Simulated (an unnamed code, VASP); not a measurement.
**C: VASP beside the unnamed code**

```
CELL_PARAMETERS angstrom
0.00000 1.78337 1.78337
1.78337 0.00000 1.78337
1.78337 1.78337 0.00000
ATOMIC_POSITIONS crystal
C 0.00000 0.00000 0.00000
C 0.25000 0.25000 0.25000
```

Alike in both runs: task relaxation of cell and atoms; functional PBE; k mesh 12 × 12 × 12; no spin polarisation.

```csv
,VASP,unnamed code
version,VASP 6.6.1,unnamed code
potentials or method,"VASP PAW PBE potentials, release 64 (C), cutoff 600 eV","plane waves, PAW"
occupations,"gaussian, width 0.01 eV",fixed
valence electrons in the cell,8,8
```

|  | VASP | unnamed code | unnamed code less VASP |
| --- | --- | --- | --- |
| relaxed volume (Å³/atom) | 5.69 | 5.69 | -0.001 |
| relaxed length of the cell vector where the two differ most in proportion (Å) | 2.525 | 2.525 | -0.0001 |
